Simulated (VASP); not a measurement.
Set up this calculation in VASP 6.6.1, as the native input.

* Task: single point
* Functional: LDA
* Potentials or basis: VASP PAW LDA potentials, release 64 (Se, Zr_sv)
* Cutoff: 400 eV
* k mesh: 12 × 12 × 1
* Occupations: gaussian, width 0.04 eV
* Spin: no spin polarisation
* Dipole correction: yes
* Further INCAR settings: ALGO = Normal; EDIFF = 1e-06; NBANDS = 19; NELMDL = -8

The structure of ZrSe2 (l.a) lies in POSCAR:

```
ZrSe2
1.0
    3.7564977994      0.0000000000      0.0000000000
   -1.8782488997      3.2532225236      0.0000000000
    0.0000000000      0.0000000000     26.3600000000
Se Zr
2 1
Direct
    0.3333333333      0.6666666667      0.2876825210
    0.6666666667      0.3333333333      0.4051095504
    0.0000000000      0.0000000000      0.3463033864
```

These files were run (other wordings do the same):

INCAR

```
SYSTEM = ZrSe2
ALGO = Normal
DIPOL = 0.5 0.5 0.346
EDIFF = 1E-6
ENCUT = 400
GGA_COMPAT = .FALSE.
IDIPOL = 3
ISIF = 2
ISMEAR = 0
LASPH = .TRUE.
LCHARG = .TRUE.
LDIPOL = .TRUE.
LELF = .TRUE.
LREAL = .FALSE.
LVACPOTAV = .TRUE.
LVHAR = .TRUE.
LWAVE = .FALSE.
NBANDS = 19
NELM = 120
NELMDL = -8
PREC = Accurate
SIGMA = 0.04
```

KPOINTS

```
k-points
0
G
  12 12 1
  0 0 0
```

Potentials or basis: VASP PAW LDA potentials, release 64 (Se, Zr_sv).

The run is started by

```bash
$ cat potpaw_LDA.64/Se/POTCAR potpaw_LDA.64/Zr_sv/POTCAR > POTCAR
$ mpirun -np 1 vasp_std > vasp.out
```

It gave:

```yaml
Largest_force: 0.036 eV/Å
Band_gap_on_the_k_mesh: 0.42 eV, indirect (least direct gap 1.03 eV)
```

It took 70 s on 1 thread of Intel(R) Xeon(R) 6975P-C (Granite Rapids), with other jobs on the host, peak memory 0.31 GiB.
